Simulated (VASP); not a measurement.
# ZrTa2N4 (I422) in VASP: single point with PBE

Aim: the single point of ZrTa2N4 with PBE.

Everything below comes from runs of VASP 6.6.1. Logs are shortened: lines on timing, memory, paths and dates and some standing lists are left out, and cuts for length are marked.

## Step 1: The cell of the first run

The structure is tetragonal, space group I422 (No. 97). Conventional cell: a = 5.749 Å, b = 5.749 Å, c = 5.605 Å, α = 90.00°, β = 90.00°, γ = 90.00°. Within 3.4 Å of Zr (site symmetry 422) lie 8 N at 2.54 Å and 4 Ta at 2.87 Å. Ta (site symmetry 222) has 8 N at 2.01 to 2.97 Å and 2 Ta at 2.80 Å and 2 Zr at 2.87 Å within 3.0 Å. N (site symmetry 2) has 2 Ta at 2.01 Å and 2 Zr at 2.54 Å within 2.7 Å.

The cell was generated, and may not be a known phase.

## Step 2: Single point, PBE

INCAR

```
SYSTEM = ZrTa2N4
ALGO = Normal ; EDIFF = 1E-6
ENCUT = 600 ; GGA = PE
GGA_COMPAT = .False. ; ISIF = 2
ISMEAR = 0 ; LASPH = .True.
LCHARG = .False. ; LREAL = .False.
LWAVE = .False. ; NBANDS = 36
NELM = 120 ; PREC = Accurate
SIGMA = 0.15
```

KPOINTS

```
k-points
0
Gamma
  3 3 3
  0 0 0
```

POSCAR

```
ZrTa2N4
1.0
   -2.8746200028      2.8746200028      2.8023649296
    2.8746200028     -2.8746200028      2.8023649296
    2.8746200028      2.8746200028     -2.8023649296
Zr Ta N
1 2 4
Direct
    0.0000000000      0.0000000000      0.0000000000
    0.5000000000      0.0000000000      0.5000000000
    0.0000000000      0.5000000000      0.5000000000
    0.9272841384      0.4272841384      0.8545682767
    0.0727158616      0.9272841384      0.5000000000
    0.4272841384      0.5727158616      0.5000000000
    0.5727158616      0.0727158616      0.1454317233
```

Potentials or basis: VASP PAW PBE potentials, release 64 (Zr_sv, Ta_pv, N).

Run with:

```
cat potpaw_PBE.64/Zr_sv/POTCAR potpaw_PBE.64/Ta_pv/POTCAR potpaw_PBE.64/N/POTCAR > POTCAR
mpirun -np 1 vasp_std > vasp.out
```

OUTCAR:

```text
SYSTEM = ZrTa2N4
   EDIFF = 1E-6
   ENCUT = 600
   GGA = PE
   ISIF = 2
   ISMEAR = 0
   LASPH = .True.
   LREAL = .False.
   NELM = 120
   PREC = Accurate

 ion  position               nearest neighbor table
   1  0.000  0.000  0.000-   7 2.54   4 2.54   5 2.54   5 2.54   6 2.54   6 2.54   7 2.54   4 2.54
                             2 2.87   3 2.87   2 2.87   3 2.87
   2  0.500  0.000  0.500-   7 2.01   4 2.01   6 2.01   5 2.01   3 2.80   3 2.80   1 2.87   1 2.87

   3  0.000  0.500  0.500-   4 2.01   7 2.01   6 2.01   5 2.01   2 2.80   2 2.80   1 2.87   1 2.87

   4  0.927  0.427  0.855-   3 2.01   2 2.01   1 2.54   1 2.54
   5  0.073  0.927  0.500-   2 2.01   3 2.01   1 2.54   1 2.54
   6  0.427  0.573  0.500-   2 2.01   3 2.01   1 2.54   1 2.54
   7  0.573  0.073  0.145-   2 2.01   3 2.01   1 2.54   1 2.54

  LATTYP: Found a body centered tetragonal cell.
 ALAT       =     5.7492400056
 C/A-ratio  =     0.9748644784

  Lattice vectors:

 A1 = (  -2.8746200028,   2.8746200028,   2.8023649296)
 A2 = (   2.8746200028,  -2.8746200028,   2.8023649296)
 A3 = (   2.8746200028,   2.8746200028,  -2.8023649296)

Analysis of symmetry for initial positions (statically):
=====================================================================
 Subroutine PRICEL returns:
 Original cell was already a primitive cell.

 Routine SETGRP: Setting up the symmetry group for a
 body centered tetragonal supercell.

 Subroutine GETGRP returns: Found  8 space group operations
 (whereof  8 operations were pure point group operations)
 out of a pool of 16 trial point group operations.

The static configuration has the point symmetry D_4 .

Analysis of symmetry for dynamics (positions and initial velocities):
=====================================================================
 Subroutine PRICEL returns:
 Original cell was already a primitive cell.

 Routine SETGRP: Setting up the symmetry group for a
 body centered tetragonal supercell.

 Subroutine GETGRP returns: Found  8 space group operations
 (whereof  8 operations were pure point group operations)
 out of a pool of 16 trial point group operations.

The dynamic configuration has the point symmetry D_4 .

 Subroutine INISYM returns: Found  8 space group operations
 (whereof  8 operations are pure point group operations),
 and found     1 'primitive' translations

----------------------------------------------------------------------------------------

                                     Primitive cell

  volume of cell :      92.6287

  direct lattice vectors                    reciprocal lattice vectors
    -2.874620003  2.874620003  2.802364930     0.000000000  0.173936033  0.178420731
     2.874620003 -2.874620003  2.802364930     0.173936033  0.000000000  0.178420731
     2.874620003  2.874620003 -2.802364930     0.173936033  0.173936033  0.000000000

  length of vectors
     4.937623874  4.937623874  4.937623874     0.249174037  0.249174037  0.245982697

  position of ions in fractional coordinates (direct lattice)
     0.000000000  0.000000000  0.000000000
     0.500000000  0.000000000  0.500000000
     0.000000000  0.500000000  0.500000000
     0.927284138  0.427284138  0.854568277
     0.072715862  0.927284138  0.500000000
     0.427284138  0.572715862  0.500000000
     0.572715862  0.072715862  0.145431723

  ion indices of the primitive-cell ions
   primitive index   ion index
                 1           1
                 2           2
                 3           3
                 4           4
                 5           5
                 6           6
                 7           7

----------------------------------------------------------------------------------------

 KPOINTS: k-points

Automatic generation of k-mesh.
 Grid dimensions read from file:
 generate k-points for:    3    3    3

 Generating k-lattice:

  Cartesian coordinates                     Fractional coordinates (reciprocal lattice)
     0.000000000  0.057978678  0.059473577     0.333333333  0.000000000  0.000000000
     0.057978678  0.000000000  0.059473577     0.000000000  0.333333333  0.000000000
     0.057978678  0.057978678  0.000000000     0.000000000  0.000000000  0.333333333

  Length of vectors
     0.083058012  0.083058012  0.081994232

  Shift w.r.t. Gamma in fractional coordinates (k-lattice)
     0.000000000  0.000000000  0.000000000

 Subroutine IBZKPT returns following result:
 ===========================================

 Found      6 irreducible k-points:

 Following reciprocal coordinates:
            Coordinates               Weight
  0.000000  0.000000  0.000000      1.000000
  0.333333  0.000000  0.000000      8.000000
  0.333333  0.333333  0.000000      8.000000
 -0.333333  0.333333  0.000000      4.000000
 -0.333333  0.333333  0.333333      4.000000
 -0.333333 -0.333333  0.333333      2.000000
   k-points           NKPTS =      6   k-points in BZ     NKDIM =      6   number of bands    NBANDS=     36
   number of dos      NEDOS =    301   number of ions     NIONS =      7
   total plane-waves  NPLWV =  64000
   dimension x,y,z NGX =    40 NGY =   40 NGZ =   40
   dimension x,y,z NGXF=    80 NGYF=   80 NGZF=   80
   ions per type =               1   2   4
   NGX,Y,Z   is equivalent  to a cutoff of  13.47, 13.47, 13.47 a.u.
   NGXF,Y,Z  is equivalent  to a cutoff of  26.94, 26.94, 26.94 a.u.
 SYSTEM =  ZrTa2N4
   PREC   = accura    normal or accurate (medium, high low for compatibility)
   ISTART =      0    job   : 0-new  1-cont  2-samecut
   ICHARG =      2    charge: 1-file 2-atom 10-const
   ISPIN  =      1    spin polarized calculation?
   LNONCOLLINEAR =      F non collinear calculations
   LSORBIT =      F    spin-orbit coupling
   LASPH  =      T    aspherical Exc in radial PAW
   ENCUT  =  600.0 eV  44.10 Ry    6.64 a.u.   9.86  9.86  9.86*2*pi/ulx,y,z
   NELM   =    120;   NELMIN=  2; NELMDL= -5     # of ELM steps
   EDIFF  = 0.1E-05   stopping-criterion for ELM
   LREAL  =      F    real-space projection
   EDIFFG = 0.1E-04   stopping-criterion for IOM
   NSW    =      0    number of steps for IOM
   IBRION =     -1    ionic relax: 0-MD 1-quasi-New 2-CG
   NFREE  =      0    steps in history (QN), initial steepest desc. (CG)
   ISIF   =      2    stress and relaxation
   ISYM   =      2    0-nonsym 1-usesym 2-fastsym
   POTIM  = 0.5000    time-step for ionic-motion
   TEBEG  =    0.0;   TEEND  =   0.0 temperature during run
   PSTRESS=    0.0 pullay stress
   NELECT =      54.0000    total number of electrons
   NUPDOWN=      -1.0000    fix difference up-down
   EMIN   =  10.00;   EMAX   =-10.00  energy-range for DOS
   EFERMI =   0.00;   METHOD = LEGACY
   ISMEAR =     0;   SIGMA  =   0.15  broadening in eV -4-tet -1-fermi 0-gaus
   EFERMI_NEDOS =   21; number of points for ismear=-14 and -15
   IALGO  =     38    algorithm
   IMIX   =      4    mixing-type and parameters
     AMIX     =   0.40;   BMIX     =  1.00
     AMIX_MAG =   1.60;   BMIX_MAG =  1.00
  volume/ion in A,a.u.               =      13.23        89.30
  Fermi-wavevector in a.u.,A,eV,Ry     =   1.367595  2.584380 25.447202  1.870317
  Thomas-Fermi vector in A             =   2.493634
   LORBIT       =      0    0 simple, 1 ext, 2 COOP (PROOUT), +10 PAW based schemes
   GGA     = PE    functional components
   LHFCALC =     F    Hartree Fock is set to
   AEXX    =    0.0000 exact exchange contribution
   IVDW    =     0    specifies the selected vdW correction
   LEPSILON=     F    determine dielectric tensor
   LRPA    =     F    only Hartree local field effects (RPA)
 non-spin polarized calculation
 Gauss-broadening in eV      SIGMA  =   0.15
  energy-cutoff  :      600.00
  volume of cell :       92.63
 maximum number of plane-waves:      3135
   NGX = 19   NGY = 19   NGZ = 19

 number of electron      54.0000004 magnetization

 Free energy of the ion-electron system (eV)
  ---------------------------------------------------
  ext. energy  EPLUGINS =         0.00000000
  ---------------------------------------------------
  free energy    TOTEN  =       -69.51197694 eV

  energy without entropy =      -69.50370350  energy(sigma->0) =      -69.50784022

 E-fermi :   6.2754     XC(G=0): -11.4575

 val. band max:        6.0550606927   @ k =   0.3333   0.0000   0.0000
 cond. band min:       6.3970923849   @ k =  -0.3333  -0.3333   0.3333
 fundamental gap:      0.3420316922
 Fermi energy:         6.2754010598

 k-point     1 :       0.0000    0.0000    0.0000
  band No.  band energies     occupation
      1     -43.4150      2.00000
      2     -29.3440      2.00000
      3     -28.8250      2.00000
      4     -28.8250      2.00000
      5     -28.6817      2.00000
      6     -28.6817      2.00000
[... 28 lines left out ...]
     35       9.9933      0.00000
     36       9.9933      0.00000

 k-point     2 :       0.3333    0.0000    0.0000
  band No.  band energies     occupation
      1     -43.4155      2.00000
      2     -29.0790      2.00000
      3     -28.8070      2.00000
      4     -28.7870      2.00000
      5     -28.7170      2.00000
      6     -28.6930      2.00000
[... 28 lines left out ...]
     35      10.3345      0.00000
     36      10.6519      0.00000

 k-point     3 :       0.3333    0.3333    0.0000
  band No.  band energies     occupation
      1     -43.4160      2.00000
      2     -29.0827      2.00000
      3     -28.8170      2.00000
      4     -28.7901      2.00000
      5     -28.7029      2.00000
      6     -28.6785      2.00000
[... 28 lines left out ...]
     35      10.5001      0.00000
     36      11.0553      0.00000

 k-point     4 :      -0.3333    0.3333    0.0000
  band No.  band energies     occupation
      1     -43.4161      2.00000
      2     -29.3481      2.00000
      3     -28.8399      2.00000
      4     -28.8197      2.00000
      5     -28.6682      2.00000
      6     -28.6552      2.00000
[... 28 lines left out ...]
     35      10.4848      0.00000
     36      10.5488      0.00000

 k-point     5 :      -0.3333    0.3333    0.3333
  band No.  band energies     occupation
      1     -43.4153      2.00000
      2     -29.3527      2.00000
      3     -28.8502      2.00000
      4     -28.8423      2.00000
      5     -28.6629      2.00000
      6     -28.6526      2.00000
[... 28 lines left out ...]
     35      11.0367      0.00000
     36      11.6550      0.00000

 k-point     6 :      -0.3333   -0.3333    0.3333
  band No.  band energies     occupation
      1     -43.4146      2.00000
      2     -29.0868      2.00000
      3     -28.8265      2.00000
      4     -28.8160      2.00000
      5     -28.6991      2.00000
      6     -28.6872      2.00000
[... 28 lines left out ...]
     35      11.4496      0.00000
     36      11.8545      0.00000

------------------------ aborting loop because EDIFF is reached ----------------------------------------

  FORCE on cell =-STRESS in cart. coord.  units (eV):
  Direction    XX          YY          ZZ          XY          YZ          ZX
  --------------------------------------------------------------------------------------
  -------------------------------------------------------------------------------------
  Total        0.2532266      0.2532266      0.4269044      0.0000000     -0.0000000      0.0000000
  in kB        4.3800019      4.3800019      7.3840681      0.0000000     -0.0000000      0.0000000
  external PRESSURE =       5.3813573 kB  Pullay stress =       0.0000000 kB

 VOLUME and BASIS-vectors are now :
 -----------------------------------------------------------------------------
  energy-cutoff  :      600.00
  volume of cell :       92.63
      direct lattice vectors                 reciprocal lattice vectors
    -2.874620003  2.874620003  2.802364930     0.000000000  0.173936033  0.178420731
     2.874620003 -2.874620003  2.802364930     0.173936033  0.000000000  0.178420731
     2.874620003  2.874620003 -2.802364930     0.173936033  0.173936033  0.000000000

 POSITION                                       TOTAL-FORCE (eV/Angst)
 -----------------------------------------------------------------------------------
      0.00000      0.00000      0.00000         0.000000      0.000000      0.000000
      0.00000      2.87462      0.00000         0.000000      0.000000      0.000000
      2.87462      0.00000      0.00000         0.000000      0.000000      0.000000
      1.01925      3.89387      1.40118         0.142492      0.142492      0.000000
      3.89387     -1.01925      1.40118         0.142492     -0.142492     -0.000000
      1.85537      1.01925      1.40118        -0.142492      0.142492     -0.000000
     -1.01925      1.85537      1.40118        -0.142492     -0.142492      0.000000
 -----------------------------------------------------------------------------------
    total drift:                               -0.000000      0.000000     -0.000000

  FREE ENERGIE OF THE ION-ELECTRON SYSTEM (eV)
  ---------------------------------------------------
  free  energy   TOTEN  =       -69.5119769391 eV

  energy  without entropy=      -69.5037034970  energy(sigma->0) =      -69.50784022
```

Wall time 49 s (1 thread of Intel Xeon 8481C, shared host); peak memory 0.25 GiB.

What came out:

| Quantity | Value |
| --- | --- |
| Free energy | -69.5120 eV |
| Pressure | 0.5 GPa |
| Largest force | 0.202 eV/Å |
| Band gap on the k mesh | 0.34 eV (least direct gap 0.86 eV) |

Forces on the atoms (eV/Å):
```
Zr   0.000  0.000  0.000
Ta   0.000  0.000  0.000
Ta   0.000  0.000  0.000
N    0.142  0.142  0.000
N    0.142 -0.142  0.000
N   -0.142  0.142  0.000
N   -0.142 -0.142  0.000
```

Stress tensor (GPa, compression positive):
```
0.44 0.00 0.00
0.00 0.44 0.00
0.00 0.00 0.74
```

Caveat: the k points lie up to 0.52 Å⁻¹ apart; spin-orbit coupling is left out, which moves the levels of the heavy elements. A k mesh can miss the band edges.
